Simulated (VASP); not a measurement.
Input of a VASP 6.6.1 run:

POSCAR

```
Co
1.0
    0.0000000000      1.6957570625      1.6957570625
    1.6957570625      0.0000000000      1.6957570625
    1.6957570625      1.6957570625      0.0000000000
Co
1
Direct
    0.0000000000      0.0000000000      0.0000000000
```

INCAR.step1

```
SYSTEM = Co
PREC = Accurate
ENCUT = 520
EDIFF = 1E-5
ISMEAR = -1
SIGMA = 0.1
LREAL = .FALSE.
LASPH = .TRUE.
NELM = 60
ALGO = Normal
ISIF = 2
LWAVE = .TRUE.
LCHARG = .FALSE.
GGA = PE
NBANDS = 10
```

The input INCAR.step2:

```
SYSTEM = Co
PREC = Accurate
ENCUT = 520
EDIFF = 1E-6
ISMEAR = -1
SIGMA = 0.1
LREAL = .FALSE.
LASPH = .TRUE.
NELM = 60
ALGO = Normal
ISIF = 2
LWAVE = .FALSE.
LCHARG = .FALSE.
GGA = PE
LHFCALC = .TRUE.
HFSCREEN = 0.2079
PRECFOCK = Normal
ISTART = 1
NBANDS = 10
```

File KPOINTS:

```
regular mesh
0
G
  6 6 6
  0 0 0
```

Potentials or basis: VASP PAW PBE potentials, release 64 (Co).

Command:

```sh
$ cat potpaw_PBE.64/Co/POTCAR > POTCAR
$ cp INCAR.step1 INCAR
$ mpirun -np 1 vasp_std > vasp.out
$ cp INCAR.step2 INCAR
$ mpirun -np 1 vasp_std > vasp.out
```

(1) What does it give for the band gap on the k mesh?

(2) Estimate the pressure.

Results:

(1) zero (an odd number of electrons rules out a gap without spin polarisation).

(2) 7.4 GPa.

Caveat: the k points lie up to 0.53 Å⁻¹ apart, too coarse for converged energies and pressures of a metal; the PAW data sets were made with another functional, which shifts forces and pressure a little; the run has no spin polarisation.

Timing: the HSE06 single point behind this took 8.7 min (wall time) on one MPI rank of Intel Xeon 8259CL. The host was shared with other jobs, which can slow a run.
